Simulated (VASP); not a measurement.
# PdSO in VASP: notebook

The runs below take PdSO through single point, with r2SCAN.

Program: VASP 6.6.1. These are calculated values, not measurements. Logs are shortened: lines on timing, memory, paths and dates and some standing lists are left out, and cuts for length are marked.

## (1) The cell of the first run

The cell holds a slab with vacuum, 3 atoms: a = 3.290 Å, b = 3.290 Å, c = 29.164 Å, α = 90.00°, β = 90.00°, γ = 120.00°.

## (2) Single point, r2SCAN

File POSCAR:

```
PdSO
1.0
    3.2895205604      0.0000000000      0.0000000000
   -1.6447602802      2.8488083716      0.0000000000
    0.0000000000      0.0000000000     29.1641312776
Pd O S
1 1 1
Direct
    0.0000000000      0.0000000000      0.3120426449
    0.3333333333      0.6666666667      0.3450121745
    0.6666666667      0.3333333333      0.2687399435
```

File INCAR.step1:

```
PREC     = Accurate       # precision mode
ENCUT    = 520            # plane-wave cutoff, eV
ISMEAR   = -1             # smearing method
SIGMA    = 0.02           # smearing width, eV
LREAL    = F              # projectors in reciprocal space
LASPH    = T              # aspherical terms in the spheres
NELM     = 60             # most SCF steps
LDIPOL   = T            
IDIPOL   = 3            
DIPOL    = 0.5 0.5 0.309
NBANDS   = 18             # bands
GGA      = PE             # functional
ALGO     = Normal         # electronic algorithm
EDIFF    = 1E-4           # SCF threshold, eV
LWAVE    = T              # write WAVECAR
LCHARG   = F              # write CHGCAR
```

File INCAR.step2:

```
PREC     = Accurate       # precision mode
ENCUT    = 520            # plane-wave cutoff, eV
EDIFF    = 1E-6           # SCF threshold, eV
ISMEAR   = -1             # smearing method
SIGMA    = 0.02           # smearing width, eV
LREAL    = F              # projectors in reciprocal space
LASPH    = T              # aspherical terms in the spheres
NELM     = 60             # most SCF steps
ALGO     = Normal         # electronic algorithm
ISIF     = 2              # what is computed and relaxed
LWAVE    = F              # write WAVECAR
LCHARG   = F              # write CHGCAR
LDIPOL   = T            
IDIPOL   = 3            
DIPOL    = 0.5 0.5 0.309
METAGGA  = R2SCAN         # meta-GGA
LMIXTAU  = T            
NBANDS   = 18             # bands
ISTART   = 1
```

File KPOINTS:

```
Automatic mesh
0
Gamma
  12 12 1
```

Potentials or basis: VASP PAW PBE potentials, release 64 (Pd, O, S).

On the command line:

```bash
$ cat potpaw_PBE.64/Pd/POTCAR potpaw_PBE.64/O/POTCAR potpaw_PBE.64/S/POTCAR > POTCAR
$ cp INCAR.step1 INCAR
$ mpirun -np 1 vasp_std > vasp.out
$ cp INCAR.step2 INCAR
$ mpirun -np 1 vasp_std > vasp.out
```

OUTCAR:

```text
PREC = Accurate
   ENCUT = 520
   EDIFF = 1E-6
   ISMEAR = -1
   LREAL = F
   LASPH = T
   NELM = 60
   ISIF = 2
   METAGGA = R2SCAN
   ISTART = 1

 ion  position               nearest neighbor table
   1  0.000  0.000  0.312-   2 2.13   2 2.13   2 2.13   3 2.28   3 2.28   3 2.28
   2  0.333  0.667  0.345-   1 2.13   1 2.13   1 2.13
   3  0.667  0.333  0.269-   1 2.28   1 2.28   1 2.28

  LATTYP: Found a hexagonal cell.
 ALAT       =     3.2895205604
 C/A-ratio  =     8.8657695680

  Lattice vectors:

 A1 = (   3.2895205604,   0.0000000000,   0.0000000000)
 A2 = (  -1.6447602802,   2.8488083716,   0.0000000000)
 A3 = (   0.0000000000,   0.0000000000,  29.1641312776)

Analysis of symmetry for initial positions (statically):
=====================================================================
 Subroutine PRICEL returns:
 Original cell was already a primitive cell.

 Routine SETGRP: Setting up the symmetry group for a
 hexagonal supercell.

 Subroutine GETGRP returns: Found  6 space group operations
 (whereof  6 operations were pure point group operations)
 out of a pool of 24 trial point group operations.

The static configuration has the point symmetry C_3v.

Analysis of symmetry for dynamics (positions and initial velocities):
=====================================================================
 Subroutine PRICEL returns:
 Original cell was already a primitive cell.

 Routine SETGRP: Setting up the symmetry group for a
 hexagonal supercell.

 Subroutine GETGRP returns: Found  6 space group operations
 (whereof  6 operations were pure point group operations)
 out of a pool of 24 trial point group operations.

The dynamic configuration has the point symmetry C_3v.

 Subroutine INISYM returns: Found  6 space group operations
 (whereof  6 operations are pure point group operations),
 and found     1 'primitive' translations

----------------------------------------------------------------------------------------

                                     Primitive cell

  volume of cell :     273.3033

  direct lattice vectors                    reciprocal lattice vectors
     3.289520560  0.000000000  0.000000000     0.303995668  0.175511981  0.000000000
    -1.644760280  2.848808372  0.000000000     0.000000000  0.351023961  0.000000000
     0.000000000  0.000000000 29.164131278     0.000000000  0.000000000  0.034288695

  length of vectors
     3.289520560  3.289520560 29.164131278     0.351023961  0.351023961  0.034288695

  position of ions in fractional coordinates (direct lattice)
     0.000000000  0.000000000  0.312042645
     0.333333333  0.666666667  0.345012174
     0.666666667  0.333333333  0.268739944

  ion indices of the primitive-cell ions
   primitive index   ion index
                 1           1
                 2           2
                 3           3

----------------------------------------------------------------------------------------

 KPOINTS: Automatic mesh

Automatic generation of k-mesh.
 Grid dimensions read from file:
 generate k-points for:   12   12    1

 Generating k-lattice:

  Cartesian coordinates                     Fractional coordinates (reciprocal lattice)
     0.025332972  0.014625998  0.000000000     0.083333333 -0.000000000  0.000000000
     0.000000000  0.029251997  0.000000000     0.000000000  0.083333333  0.000000000
     0.000000000  0.000000000  0.034288695     0.000000000  0.000000000  1.000000000

  Length of vectors
     0.029251997  0.029251997  0.034288695

  Shift w.r.t. Gamma in fractional coordinates (k-lattice)
     0.000000000  0.000000000  0.000000000

 Subroutine IBZKPT returns following result:
 ===========================================

 Found     19 irreducible k-points:

 Following reciprocal coordinates:
            Coordinates               Weight
  0.000000  0.000000  0.000000      1.000000
  0.083333  0.000000  0.000000      6.000000
  0.166667  0.000000  0.000000      6.000000
  0.250000  0.000000  0.000000      6.000000
  0.333333  0.000000  0.000000      6.000000
  0.416667  0.000000  0.000000      6.000000
[... 11 lines left out ...]
  0.333333  0.250000  0.000000     12.000000
  0.333333  0.333333  0.000000      2.000000
   k-points           NKPTS =     19   k-points in BZ     NKDIM =     19   number of bands    NBANDS=     18
   number of dos      NEDOS =    301   number of ions     NIONS =      3
   total plane-waves  NPLWV = 129024
   dimension x,y,z NGX =    24 NGY =   24 NGZ =  224
   dimension x,y,z NGXF=    48 NGYF=   48 NGZF=  448
   ions per type =               1   1   1
   NGX,Y,Z   is equivalent  to a cutoff of  12.13, 12.13, 12.77 a.u.
   NGXF,Y,Z  is equivalent  to a cutoff of  24.26, 24.26, 25.54 a.u.
 SYSTEM =  unknown system
   PREC   = accura    normal or accurate (medium, high low for compatibility)
   ISTART =      1    job   : 0-new  1-cont  2-samecut
   ICHARG =      0    charge: 1-file 2-atom 10-const
   ISPIN  =      1    spin polarized calculation?
   LNONCOLLINEAR =      F non collinear calculations
   LSORBIT =      F    spin-orbit coupling
   LASPH  =      T    aspherical Exc in radial PAW
   ENCUT  =  520.0 eV  38.22 Ry    6.18 a.u.   6.12  6.12 54.23*2*pi/ulx,y,z
   NELM   =     60;   NELMIN=  2; NELMDL=  0     # of ELM steps
   EDIFF  = 0.1E-05   stopping-criterion for ELM
   LREAL  =      F    real-space projection
   EDIFFG = 0.1E-04   stopping-criterion for IOM
   NSW    =      0    number of steps for IOM
   IBRION =     -1    ionic relax: 0-MD 1-quasi-New 2-CG
   NFREE  =      0    steps in history (QN), initial steepest desc. (CG)
   ISIF   =      2    stress and relaxation
   ISYM   =      2    0-nonsym 1-usesym 2-fastsym
   POTIM  = 0.5000    time-step for ionic-motion
   TEBEG  =    0.0;   TEEND  =   0.0 temperature during run
   PSTRESS=    0.0 pullay stress
   NELECT =      22.0000    total number of electrons
   NUPDOWN=      -1.0000    fix difference up-down
   EMIN   =  10.00;   EMAX   =-10.00  energy-range for DOS
   EFERMI =   0.00;   METHOD = LEGACY
   ISMEAR =    -1;   SIGMA  =   0.02  broadening in eV -4-tet -1-fermi 0-gaus
   EFERMI_NEDOS =   21; number of points for ismear=-14 and -15
   IALGO  =     38    algorithm
   IMIX   =      4    mixing-type and parameters
     AMIX     =   0.40;   BMIX     =  1.00
     AMIX_MAG =   1.60;   BMIX_MAG =  1.00
  volume/ion in A,a.u.               =      91.10       614.78
  Fermi-wavevector in a.u.,A,eV,Ry     =   0.706861  1.335774  6.798187  0.499653
  Thomas-Fermi vector in A             =   1.792755
   LORBIT       =      0    0 simple, 1 ext, 2 COOP (PROOUT), +10 PAW based schemes
   METAGGA = R2SCAN    functional components
   LHFCALC =     F    Hartree Fock is set to
   AEXX    =    0.0000 exact exchange contribution
   IVDW    =     0    specifies the selected vdW correction
   LEPSILON=     F    determine dielectric tensor
   LRPA    =     F    only Hartree local field effects (RPA)
 non-spin polarized calculation
  energy-cutoff  :      520.00
  volume of cell :      273.30
 maximum number of plane-waves:      7414
   NGX = 13   NGY = 13   NGZ =109

 number of electron      21.9999998 magnetization

 dipolmoment           0.000000      0.000000      0.119934 electrons x Angstroem

 Free energy of the ion-electron system (eV)
  ---------------------------------------------------
  ext. energy  EPLUGINS =         0.00000000
  ---------------------------------------------------
  free energy    TOTEN  =       -37.55942070 eV

  energy without entropy =      -37.55942070  energy(sigma->0) =      -37.55942070

 E-fermi :  -4.6993     XC(G=0):  -2.1113

 val. band max:       -5.2419214419   @ k =   0.1667   0.0833   0.0000
 cond. band min:      -4.2517312167   @ k =   0.3333   0.3333   0.0000
 fundamental gap:      0.9901902253
 Fermi energy:        -4.6992991424

 k-point     1 :       0.0000    0.0000    0.0000
  band No.  band energies     occupation
      1     -23.2369      2.00000
      2     -19.2789      2.00000
      3     -11.0368      2.00000
      4     -11.0368      2.00000
      5     -10.7614      2.00000
      6      -8.3402      2.00000
[... 10 lines left out ...]
     17       2.3317      0.00000
     18       3.0840      0.00000

 k-point     2 :       0.0833    0.0000    0.0000
  band No.  band energies     occupation
      1     -23.2071      2.00000
      2     -19.2451      2.00000
      3     -11.1171      2.00000
      4     -10.9756      2.00000
      5     -10.5783      2.00000
      6      -8.4714      2.00000
[... 10 lines left out ...]
     17       2.4845      0.00000
     18       3.2092      0.00000

 k-point     3 :       0.1667    0.0000    0.0000
  band No.  band energies     occupation
      1     -23.1288      2.00000
      2     -19.1400      2.00000
      3     -11.1523      2.00000
      4     -10.8125      2.00000
      5     -10.2550      2.00000
      6      -8.8580      2.00000
[... 10 lines left out ...]
     17       2.9068      0.00000
     18       3.5801      0.00000

 k-point     4 :       0.2500    0.0000    0.0000
  band No.  band energies     occupation
      1     -23.0305      2.00000
      2     -18.9614      2.00000
      3     -11.0839      2.00000
      4     -10.6142      2.00000
      5     -10.0636      2.00000
      6      -9.2396      2.00000
[... 10 lines left out ...]
     17       3.4440      0.00000
     18       4.0423      0.00000

 k-point     5 :       0.3333    0.0000    0.0000
  band No.  band energies     occupation
      1     -22.9433      2.00000
      2     -18.7316      2.00000
      3     -11.1130      2.00000
      4     -10.4789      2.00000
      5     -10.2425      2.00000
      6      -9.0143      2.00000
[... 10 lines left out ...]
     17       3.7693      0.00000
     18       4.0699      0.00000

 k-point     6 :       0.4167    0.0000    0.0000
  band No.  band energies     occupation
      1     -22.8871      2.00000
      2     -18.5209      2.00000
      3     -11.4567      2.00000
      4     -10.4380      2.00000
      5     -10.0686      2.00000
      6      -8.6185      2.00000
[... 202 lines left out ...]
 k-point    16 :       0.4167    0.1667    0.0000
  band No.  band energies     occupation
      1     -22.8525      2.00000
      2     -18.3683      2.00000
      3     -11.4361      2.00000
      4     -10.3787      2.00000
      5      -9.7200      2.00000
      6      -8.7749      2.00000
[... 10 lines left out ...]
     17       5.8795      0.00000
     18       6.0696      0.00000

 k-point    17 :       0.2500    0.2500    0.0000
  band No.  band energies     occupation
      1     -22.8682      2.00000
      2     -18.4516      2.00000
      3     -11.2150      2.00000
      4     -10.1716      2.00000
      5      -9.8086      2.00000
      6      -9.4869      2.00000
[... 10 lines left out ...]
     17       5.3156      0.00000
     18       5.4848      0.00000

 k-point    18 :       0.3333    0.2500    0.0000
  band No.  band energies     occupation
      1     -22.8438      2.00000
      2     -18.3303      2.00000
      3     -11.2822      2.00000
      4     -10.2003      2.00000
      5      -9.7267      2.00000
      6      -9.2267      2.00000
[... 10 lines left out ...]
     17       5.7831      0.00000
     18       5.9494      0.00000

 k-point    19 :       0.3333    0.3333    0.0000
  band No.  band energies     occupation
      1     -22.8353      2.00000
      2     -18.2859      2.00000
      3     -11.2371      2.00000
      4     -10.0105      2.00000
      5      -9.9290      2.00000
      6      -9.1810      2.00000
[... 10 lines left out ...]
     17       6.5302      0.00000
     18       6.9682      0.00000

------------------------ aborting loop because EDIFF is reached ----------------------------------------

 vacuum level on the upper side and lower side of the slab       (xc-potential included)         1.127        -1.150

  FORCE on cell =-STRESS in cart. coord.  units (eV):
  Direction    XX          YY          ZZ          XY          YZ          ZX
  --------------------------------------------------------------------------------------
  -------------------------------------------------------------------------------------
  Total        0.0684190      0.0684190      0.0056398      0.0000000     -0.0000000      0.0000000
  in kB        0.4010905      0.4010905      0.0330619      0.0000000     -0.0000000      0.0000000
  external PRESSURE =       0.2784143 kB  Pullay stress =       0.0000000 kB

 VOLUME and BASIS-vectors are now :
 -----------------------------------------------------------------------------
  energy-cutoff  :      520.00
  volume of cell :      273.30
      direct lattice vectors                 reciprocal lattice vectors
     3.289520560  0.000000000  0.000000000     0.303995668  0.175511981  0.000000000
    -1.644760280  2.848808372  0.000000000     0.000000000  0.351023961  0.000000000
     0.000000000  0.000000000 29.164131278     0.000000000  0.000000000  0.034288695

 POSITION                                       TOTAL-FORCE (eV/Angst)
 -----------------------------------------------------------------------------------
      0.00000      0.00000      9.10045        -0.000000      0.000000     -0.020848
     -0.00000      1.89921     10.06198         0.000000     -0.000000      0.030525
      1.64476      0.94960      7.83757         0.000000     -0.000000     -0.009677
 -----------------------------------------------------------------------------------
    total drift:                               -0.000001      0.000000      0.002249

  FREE ENERGIE OF THE ION-ELECTRON SYSTEM (eV)
  ---------------------------------------------------
  free  energy   TOTEN  =       -37.5594207010 eV

  energy  without entropy=      -37.5594207010  energy(sigma->0) =      -37.55942070

 vacuum level on the upper side and lower side of the slab         3.084         0.766
```

Wall time 4.7 min (1 thread of Intel Xeon 6975P-C (Granite Rapids), shared host); peak memory 0.45 GiB.

What came out:

* Free energy: -37.5594 eV
* Largest force: 0.031 eV/Å
* Band gap on the k mesh: 0.99 eV, indirect (least direct gap 1.55 eV)

Forces in eV/Å, atoms in the order of the input:
```
Pd   0.000  0.000 -0.021
O    0.000  0.000  0.031
S    0.000  0.000 -0.010
```

Levels at points of the mesh, in eV from the valence-band top:
```csv
k point,band 9,band 10,band 11,band 12,band 13,band 14
"(0.00, 0.00, 0.00)",-0.54,-0.54,-0.29,2.98,2.98,5.81
"(0.50, 0.00, 0.00)",-1.90,-1.78,-0.94,2.15,2.65,7.44
```

Caveat: the PAW data sets were made with another functional, which shifts forces and pressure a little.

## (3) Single point, r2SCAN

POSCAR is that of step 2.

File INCAR.step1:

```
SYSTEM = PdSO
  ALGO = Normal
  DIPOL = 0.5 0.5 0.309
  EDIFF = 1E-4
  ENCUT = 520
  GGA = PE
  IDIPOL = 3
  ISMEAR = 0
  LASPH = .TRUE.
  LCHARG = .FALSE.
  LDIPOL = .TRUE.
  LREAL = .FALSE.
  LWAVE = .TRUE.
  NBANDS = 18
  NELM = 100
  PREC = Accurate
  SIGMA = 0.01
```

File INCAR.step2:

```
SYSTEM = PdSO
  ALGO = Normal
  DIPOL = 0.5 0.5 0.309
  EDIFF = 1E-6
  ENCUT = 520
  IDIPOL = 3
  ISIF = 2
  ISMEAR = 0
  ISTART = 1
  LASPH = .TRUE.
  LCHARG = .TRUE.
  LDIPOL = .TRUE.
  LELF = .TRUE.
  LMIXTAU = .TRUE.
  LREAL = .FALSE.
  LVACPOTAV = .TRUE.
  LVHAR = .TRUE.
  LWAVE = .FALSE.
  METAGGA = R2SCAN
  NBANDS = 18
  NELM = 100
  PREC = Accurate
  SIGMA = 0.01
```

File KPOINTS:

```
k-points
0
G
  12 12 1
  0 0 0
```

Potentials or basis: VASP PAW PBE potentials, release 64 (Pd, O, S).

On the command line:

```bash
$ cat potpaw_PBE.64/Pd/POTCAR potpaw_PBE.64/O/POTCAR potpaw_PBE.64/S/POTCAR > POTCAR
$ cp INCAR.step1 INCAR
$ mpirun -np 1 vasp_std > vasp.out
$ cp INCAR.step2 INCAR
$ mpirun -np 1 vasp_std > vasp.out
```

It took 4.7 min on 1 thread of Intel Xeon 6975P-C (Granite Rapids), shared host; peak memory 0.45 GiB.

It converged, with:

```yaml
Free_energy: -37.5594 eV
Largest_force: 0.031 eV/Å
Band_gap_on_the_k_mesh: 0.99 eV, indirect (least direct gap 1.55 eV)
```

Forces on the atoms (eV/Å):
```
Pd   0.000  0.000 -0.021
O    0.000  0.000  0.031
S    0.000  0.000 -0.010
```

Levels at points of the mesh, in eV from the valence-band top:
```
           k point  band 8  band 9  band 10  band 11  band 12  band 13  band 14  band 15
(0.00, 0.00, 0.00)   -1.51   -0.54    -0.54    -0.29     2.98     2.98     5.81     6.36
(0.50, 0.00, 0.00)   -2.61   -1.90    -1.78    -0.94     2.15     2.65     7.44     8.20
```

Caveat: the PAW data sets were made with another functional, which shifts forces and pressure a little.
